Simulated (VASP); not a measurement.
Input of a VASP 6.6.1 run:

File INCAR:

```
  PREC = Accurate
  ENCUT = 500
  EDIFF = 1E-6
  ISMEAR = 0
  SIGMA = 0.02
  LREAL = False
  LASPH = True
  NELM = 120
  ALGO = Normal
  ISIF = 2
  LWAVE = False
  LCHARG = False
  GGA = CA
  NBANDS = 11
  GGA_COMPAT = False
```

The input KPOINTS:

```
Automatic mesh
0
Gamma
  8 8 8
```

File POSCAR:

```
BAs
1.0
    0.0000000000      2.3896479835      2.3547152421
    2.3896479835      0.0000000000      2.3547152421
    2.3896479835      2.3896479835      0.0000000000
B As
1 1
Direct
    0.0000000000      0.0000000000      0.0000000000
    0.2500000000      0.2500000000      0.2500000000
```

Potentials or basis: VASP PAW LDA potentials, release 64 (B, As).

The run is started by

```bash
$ cat potpaw_LDA.64/B/POTCAR potpaw_LDA.64/As/POTCAR > POTCAR
$ mpirun -np 1 vasp_std > vasp.out
```

(1) What does it give for the pressure?

(2) Estimate the band gap on the k mesh.

Results:

(1) -1.2 GPa.

(2) 0.90 eV (least direct gap 3.11 eV).

Caveat: the cell differs from its parent crystal (strained cell).

Run time: the LDA single point behind this (2 atoms in its input) took 22 s (wall time) on one MPI rank of Intel Xeon 8259CL. The host was shared with other jobs, which can slow a run.
